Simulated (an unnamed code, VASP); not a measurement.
One calculation of LiH, two programs

```
Li H
1.0
     1.17824    0.68025    8.44367
    -1.17824    0.68025    8.44367
     0.00000   -1.36051    8.44367
Li H
4 4
Direct
  0.00000 0.00000 0.00000
  0.50000 0.50000 0.50000
  0.91437 0.91437 0.91437
  0.08563 0.08563 0.08563
  0.79253 0.79253 0.79253
  0.20747 0.20747 0.20747
  0.62417 0.62417 0.62417
  0.37583 0.37583 0.37583
```

Alike in both runs: task single point; functional PBE; k mesh 12 × 12 × 12; occupations gaussian, width 0.1 eV; no spin polarisation.

|  | VASP | unnamed code |
| --- | --- | --- |
| version | VASP 6.6.1 | unnamed code |
| potentials or method | VASP PAW PBE potentials, release 64 (Li_sv, H) | scalar-relativistic, plane waves, PAW |
| plane-wave cutoff (eV) | 520 | 420 |
| valence electrons in the cell | 16 | 16 |

|  | VASP | unnamed code | unnamed code less VASP |
| --- | --- | --- | --- |
| gap on the k mesh at the Fermi level (eV) | 3.40 | 3.39 | -0.007 |
| least direct gap on the mesh (eV) | 3.40 | 3.39 | -0.007 |
| rms of the force components (eV/Å) | 0.069 | 0.067 | -0.0023 |

Atom by atom the forces differ by 0.002 eV/Å (rms over components). With one functional, cell and mesh, what is left measures potentials, basis and numerics.

Noted on VASP's run: the cutoff is under 1.25 times that of the potentials, so the pressure is a little rough.

Time and hardware:

- unnamed code: 6.1 s of wall time on 1 thread of an Arm Neoverse V1, started by `dft run input.yaml --threads 1 --pin off --max-ram 2560MiB --backend cpu --events-out ev --progress --plain --runs-dir out`.

Each time is that of a single run on a shared host, so it is rough. A run may also have computed things that aren't shown. The unnamed code was a development build.
